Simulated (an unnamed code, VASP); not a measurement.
## RbSn2 in VASP and in the unnamed code

```
CELL_PARAMETERS angstrom
0.00000 4.66630 4.66630
4.66630 0.00000 4.66630
4.66630 4.66630 0.00000
ATOMIC_POSITIONS crystal
Rb 0.00000 0.00000 0.00000
Rb 0.25000 0.25000 0.25000
Sn 0.62500 0.62500 0.62500
Sn 0.12500 0.62500 0.62500
Sn 0.62500 0.62500 0.12500
Sn 0.62500 0.12500 0.62500
```

Alike in both runs: functional PBE; k mesh 8 × 8 × 8; occupations gaussian, width 0.1 eV; no spin polarisation.

The unnamed code relaxed the structure, and its values are those at the end. VASP's run is a single point on that final structure, the one shown.

|  | VASP | unnamed code |
| --- | --- | --- |
| version | VASP 6.6.1 | unnamed code |
| potentials or method | VASP PAW PBE potentials, release 64 (Rb_sv, Sn_d) | scalar-relativistic, plane waves, PAW |
| plane-wave cutoff (eV) | 520 | 420 |
| valence electrons in the cell | 74 | 74 |

```tsv
	VASP	unnamed code	unnamed code less VASP
gap on the k mesh at the Fermi level (eV)	none	none	-
pressure (GPa)	0.0	0.0	+0.02
```

A gap of «none» marks a metal or a gap that the smearing closes. The functional is the same, so the differences come from potentials, cutoffs and numerics.

Cost of the runs:

|  | VASP | unnamed code |
| --- | --- | --- |
| wall time | not given | 34 s |
| run on | 1 core | 1 thread |
| processor | AMD EPYC 7R43 (Zen 3) | Arm Neoverse V2 |
| launch command | `mpirun -np 1 vasp_std > vasp.out` | `dft run input.yaml --threads 1 --pin off --max-ram 2560MiB --backend cpu --events-out ev --progress --plain --runs-dir out` |

Each run was timed once on a shared host, so it is rough. The unnamed code's time covers its whole relaxation, of 2 steps. The unnamed code was a development build. These times show the scale of the cost.
